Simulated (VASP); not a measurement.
# Ca3SiS (Pm-3m) in VASP: single point with PBE

Aim: the single point of Ca3SiS with PBE.

Program: VASP 6.6.1. These are calculated values, not measurements. Logs are shortened: lines on timing, memory, paths and dates and some standing lists are left out, and cuts for length are marked.

## (1) The cell of the first run

It takes space group Pm-3m (No. 221, cubic). Conventional cell: a = 5.114 Å, b = 5.114 Å, c = 5.114 Å, α = 90.00°, β = 90.00°, γ = 90.00°. Within 3.4 Å of Ca (site symmetry 4/mmm) lie 2 Si at 2.56 Å. Si (site symmetry m-3m) has 6 Ca at 2.56 Å within 3.4 Å. S (site symmetry m-3m) has 12 Ca at 3.62 Å and 8 Si at 4.43 Å within 4.8 Å.

The cell was generated, and may not be a known phase.

## (2) Single point, PBE

Input file INCAR:

```
SYSTEM = Ca3SiS
ALGO = Normal
EDIFF = 1E-7
ENCUT = 520
GGA = PE
ISIF = 2
ISMEAR = 0
LASPH = .True.
LCHARG = .True.
LELF = .True.
LREAL = .False.
LVHAR = .True.
LWAVE = .False.
NBANDS = 28
NELM = 80
PREC = Accurate
SIGMA = 0.1
```

Input file KPOINTS:

```
k-points
0
Gamma
  4 4 4
  0 0 0
```

Input file POSCAR:

```
Ca3SiS
1.0
    5.1142777000      0.0000000000      0.0000000000
    0.0000000000      5.1142777000      0.0000000000
    0.0000000000      0.0000000000      5.1142777000
Ca Si S
3 1 1
Direct
    0.0000000000      0.5000000000      0.5000000000
    0.5000000000      0.0000000000      0.5000000000
    0.5000000000      0.5000000000      0.0000000000
    0.5000000000      0.5000000000      0.5000000000
    0.0000000000      0.0000000000      0.0000000000
```

Potentials or basis: VASP PAW PBE potentials, release 64 (Ca_sv, Si, S).

On the command line:

```sh
> cat potpaw_PBE.64/Ca_sv/POTCAR potpaw_PBE.64/Si/POTCAR potpaw_PBE.64/S/POTCAR > POTCAR
> mpirun -np 1 vasp_std > vasp.out
```

OUTCAR:

```text
SYSTEM = Ca3SiS
   EDIFF = 1E-7
   ENCUT = 520
   GGA = PE
   ISIF = 2
   ISMEAR = 0
   LASPH = .True.
   LREAL = .False.
   NELM = 80
   PREC = Accurate

 ion  position               nearest neighbor table
   1  0.000  0.500  0.500-   4 2.56   4 2.56
   2  0.500  0.000  0.500-   4 2.56   4 2.56
   3  0.500  0.500  0.000-   4 2.56   4 2.56
   4  0.500  0.500  0.500-   1 2.56   2 2.56   3 2.56   3 2.56   2 2.56   1 2.56
   5  0.000  0.000  0.000-

  LATTYP: Found a simple cubic cell.
 ALAT       =     5.1142777000

  Lattice vectors:

 A1 = (   5.1142777000,   0.0000000000,   0.0000000000)
 A2 = (   0.0000000000,   5.1142777000,   0.0000000000)
 A3 = (   0.0000000000,   0.0000000000,   5.1142777000)

Analysis of symmetry for initial positions (statically):
=====================================================================
 Subroutine PRICEL returns:
 Original cell was already a primitive cell.

 Routine SETGRP: Setting up the symmetry group for a
 simple cubic supercell.

 Subroutine GETGRP returns: Found 48 space group operations
 (whereof 48 operations were pure point group operations)
 out of a pool of 48 trial point group operations.

The static configuration has the point symmetry O_h .

Analysis of symmetry for dynamics (positions and initial velocities):
=====================================================================
 Subroutine PRICEL returns:
 Original cell was already a primitive cell.

 Routine SETGRP: Setting up the symmetry group for a
 simple cubic supercell.

 Subroutine GETGRP returns: Found 48 space group operations
 (whereof 48 operations were pure point group operations)
 out of a pool of 48 trial point group operations.

The dynamic configuration has the point symmetry O_h .

 Subroutine INISYM returns: Found 48 space group operations
 (whereof 48 operations are pure point group operations),
 and found     1 'primitive' translations

----------------------------------------------------------------------------------------

                                     Primitive cell

  volume of cell :     133.7682

  direct lattice vectors                    reciprocal lattice vectors
     5.114277700  0.000000000  0.000000000     0.195531033  0.000000000  0.000000000
     0.000000000  5.114277700  0.000000000     0.000000000  0.195531033  0.000000000
     0.000000000  0.000000000  5.114277700     0.000000000  0.000000000  0.195531033

  length of vectors
     5.114277700  5.114277700  5.114277700     0.195531033  0.195531033  0.195531033

  position of ions in fractional coordinates (direct lattice)
     0.000000000  0.500000000  0.500000000
     0.500000000  0.000000000  0.500000000
     0.500000000  0.500000000  0.000000000
     0.500000000  0.500000000  0.500000000
     0.000000000  0.000000000  0.000000000

  ion indices of the primitive-cell ions
   primitive index   ion index
                 1           1
                 2           2
                 3           3
                 4           4
                 5           5

----------------------------------------------------------------------------------------

 KPOINTS: k-points

Automatic generation of k-mesh.
 Grid dimensions read from file:
 generate k-points for:    4    4    4

 Generating k-lattice:

  Cartesian coordinates                     Fractional coordinates (reciprocal lattice)
     0.048882758  0.000000000  0.000000000     0.250000000  0.000000000  0.000000000
     0.000000000  0.048882758  0.000000000     0.000000000  0.250000000  0.000000000
     0.000000000  0.000000000  0.048882758     0.000000000  0.000000000  0.250000000

  Length of vectors
     0.048882758  0.048882758  0.048882758

  Shift w.r.t. Gamma in fractional coordinates (k-lattice)
     0.000000000  0.000000000  0.000000000

 Subroutine IBZKPT returns following result:
 ===========================================

 Found     10 irreducible k-points:

 Following reciprocal coordinates:
            Coordinates               Weight
  0.000000  0.000000  0.000000      1.000000
  0.250000  0.000000  0.000000      6.000000
  0.500000  0.000000  0.000000      3.000000
  0.250000  0.250000  0.000000     12.000000
  0.500000  0.250000  0.000000     12.000000
  0.500000  0.500000  0.000000      3.000000
  0.250000  0.250000  0.250000      8.000000
  0.500000  0.250000  0.250000     12.000000
  0.500000  0.500000  0.250000      6.000000
  0.500000  0.500000  0.500000      1.000000
   k-points           NKPTS =     10   k-points in BZ     NKDIM =     10   number of bands    NBANDS=     28
   number of dos      NEDOS =    301   number of ions     NIONS =      5
   total plane-waves  NPLWV =  64000
   dimension x,y,z NGX =    40 NGY =   40 NGZ =   40
   dimension x,y,z NGXF=    80 NGYF=   80 NGZF=   80
   ions per type =               3   1   1
   NGX,Y,Z   is equivalent  to a cutoff of  13.00, 13.00, 13.00 a.u.
   NGXF,Y,Z  is equivalent  to a cutoff of  26.00, 26.00, 26.00 a.u.
 SYSTEM =  Ca3SiS
   PREC   = accura    normal or accurate (medium, high low for compatibility)
   ISTART =      0    job   : 0-new  1-cont  2-samecut
   ICHARG =      2    charge: 1-file 2-atom 10-const
   ISPIN  =      1    spin polarized calculation?
   LNONCOLLINEAR =      F non collinear calculations
   LSORBIT =      F    spin-orbit coupling
   LASPH  =      T    aspherical Exc in radial PAW
   ENCUT  =  520.0 eV  38.22 Ry    6.18 a.u.   9.51  9.51  9.51*2*pi/ulx,y,z
   NELM   =     80;   NELMIN=  2; NELMDL= -5     # of ELM steps
   EDIFF  = 0.1E-06   stopping-criterion for ELM
   LREAL  =      F    real-space projection
   EDIFFG = 0.1E-05   stopping-criterion for IOM
   NSW    =      0    number of steps for IOM
   IBRION =     -1    ionic relax: 0-MD 1-quasi-New 2-CG
   NFREE  =      0    steps in history (QN), initial steepest desc. (CG)
   ISIF   =      2    stress and relaxation
   ISYM   =      2    0-nonsym 1-usesym 2-fastsym
   POTIM  = 0.5000    time-step for ionic-motion
   TEBEG  =    0.0;   TEEND  =   0.0 temperature during run
   PSTRESS=    0.0 pullay stress
   NELECT =      40.0000    total number of electrons
   NUPDOWN=      -1.0000    fix difference up-down
   EMIN   =  10.00;   EMAX   =-10.00  energy-range for DOS
   EFERMI =   0.00;   METHOD = LEGACY
   ISMEAR =     0;   SIGMA  =   0.10  broadening in eV -4-tet -1-fermi 0-gaus
   EFERMI_NEDOS =   21; number of points for ismear=-14 and -15
   IALGO  =     38    algorithm
   IMIX   =      4    mixing-type and parameters
     AMIX     =   0.40;   BMIX     =  1.00
     AMIX_MAG =   1.60;   BMIX_MAG =  1.00
  volume/ion in A,a.u.               =      26.75       180.54
  Fermi-wavevector in a.u.,A,eV,Ry     =   1.094739  2.068756 16.305944  1.198453
  Thomas-Fermi vector in A             =   2.231049
   LORBIT       =      0    0 simple, 1 ext, 2 COOP (PROOUT), +10 PAW based schemes
   GGA     = PE    functional components
   LHFCALC =     F    Hartree Fock is set to
   AEXX    =    0.0000 exact exchange contribution
   IVDW    =     0    specifies the selected vdW correction
   LEPSILON=     F    determine dielectric tensor
   LRPA    =     F    only Hartree local field effects (RPA)
 non-spin polarized calculation
 Gauss-broadening in eV      SIGMA  =   0.10
  energy-cutoff  :      520.00
  volume of cell :      133.77
 maximum number of plane-waves:      3695
 NGX is ok and might be reduce to    40

 number of electron      40.0000000 magnetization

 Free energy of the ion-electron system (eV)
  ---------------------------------------------------
  ext. energy  EPLUGINS =         0.00000000
  ---------------------------------------------------
  free energy    TOTEN  =       -16.80521520 eV

  energy without entropy =      -16.80276378  energy(sigma->0) =      -16.80398949

 E-fermi :   4.1129     XC(G=0):  -8.7080

 val. band max:        4.0828287859   @ k =   0.0000   0.0000   0.0000
 cond. band min:       4.3104122976   @ k =   0.0000   0.0000   0.0000
 fundamental gap:      0.2275835117
 Fermi energy:         4.1129447701

 k-point     1 :       0.0000    0.0000    0.0000
  band No.  band energies     occupation
      1     -37.2529      2.00000
      2     -37.2081      2.00000
      3     -37.2081      2.00000
      4     -18.4450      2.00000
      5     -18.4450      2.00000
      6     -18.4450      2.00000
[... 20 lines left out ...]
     27       7.4168      0.00000
     28       7.4168      0.00000

 k-point     2 :       0.2500    0.0000    0.0000
  band No.  band energies     occupation
      1     -37.2472      2.00000
      2     -37.2137      2.00000
      3     -37.2081      2.00000
      4     -18.4255      2.00000
      5     -18.4255      2.00000
      6     -18.4176      2.00000
[... 20 lines left out ...]
     27       7.0972      0.00000
     28       7.4466      0.00000

 k-point     3 :       0.5000    0.0000    0.0000
  band No.  band energies     occupation
      1     -37.2380      2.00000
      2     -37.2227      2.00000
      3     -37.2080      2.00000
      4     -18.3982      2.00000
      5     -18.3982      2.00000
      6     -18.3686      2.00000
[... 20 lines left out ...]
     27       6.7530      0.00000
     28       7.1894      0.00000

 k-point     4 :       0.2500    0.2500    0.0000
  band No.  band energies     occupation
      1     -37.2420      2.00000
      2     -37.2153      2.00000
      3     -37.2112      2.00000
      4     -18.4410      2.00000
      5     -18.4055      2.00000
      6     -18.3785      2.00000
[... 144 lines left out ...]
     27       6.6661      0.00000
     28       6.6921      0.00000

 k-point     9 :       0.5000    0.5000    0.2500
  band No.  band energies     occupation
      1     -37.2227      2.00000
      2     -37.2225      2.00000
      3     -37.2225      2.00000
      4     -18.5049      2.00000
      5     -18.4404      2.00000
      6     -18.4116      2.00000
[... 20 lines left out ...]
     27       6.8368      0.00000
     28       7.0225      0.00000

 k-point    10 :       0.5000    0.5000    0.5000
  band No.  band energies     occupation
      1     -37.2225      2.00000
      2     -37.2225      2.00000
      3     -37.2225      2.00000
      4     -18.5579      2.00000
      5     -18.4397      2.00000
      6     -18.4397      2.00000
[... 20 lines left out ...]
     27       6.5856      0.00000
     28       7.5770      0.00000

------------------------ aborting loop because EDIFF is reached ----------------------------------------

  FORCE on cell =-STRESS in cart. coord.  units (eV):
  Direction    XX          YY          ZZ          XY          YZ          ZX
  --------------------------------------------------------------------------------------
  -------------------------------------------------------------------------------------
  Total        8.6098356      8.6098356      8.6098356      0.0000000      0.0000000      0.0000000
  in kB      103.1222835    103.1222835    103.1222835      0.0000000      0.0000000      0.0000000
  external PRESSURE =     103.1222835 kB  Pullay stress =       0.0000000 kB

 VOLUME and BASIS-vectors are now :
 -----------------------------------------------------------------------------
  energy-cutoff  :      520.00
  volume of cell :      133.77
      direct lattice vectors                 reciprocal lattice vectors
     5.114277700  0.000000000  0.000000000     0.195531033  0.000000000  0.000000000
     0.000000000  5.114277700  0.000000000     0.000000000  0.195531033  0.000000000
     0.000000000  0.000000000  5.114277700     0.000000000  0.000000000  0.195531033

 POSITION                                       TOTAL-FORCE (eV/Angst)
 -----------------------------------------------------------------------------------
      0.00000      2.55714      2.55714         0.000000      0.000000      0.000000
      2.55714      0.00000      2.55714         0.000000      0.000000      0.000000
      2.55714      2.55714      0.00000         0.000000      0.000000      0.000000
      2.55714      2.55714      2.55714         0.000000      0.000000      0.000000
      0.00000      0.00000      0.00000         0.000000      0.000000      0.000000
 -----------------------------------------------------------------------------------
    total drift:                               -0.000000     -0.000000     -0.000000

  FREE ENERGIE OF THE ION-ELECTRON SYSTEM (eV)
  ---------------------------------------------------
  free  energy   TOTEN  =       -16.8052151971 eV

  energy  without entropy=      -16.8027637812  energy(sigma->0) =      -16.80398949
```

Run time: 59 s. Hardware: 1 thread of Intel Xeon Platinum 8259CL at 2.50GHz (Skylake/Cascade Lake), shared host; peak memory 0.25 GiB.

What came out:

```
Free energy            : -16.8052 eV
Pressure               : 10.3 GPa
Band gap on the k mesh : zero (filled and empty bands touch)
```

Caveat: the cell stands under pressure; semilocal functionals underestimate gaps, and a narrow one can read as zero.

The gap in the log of VASP goes by the Fermi energy; the results here count the filled bands.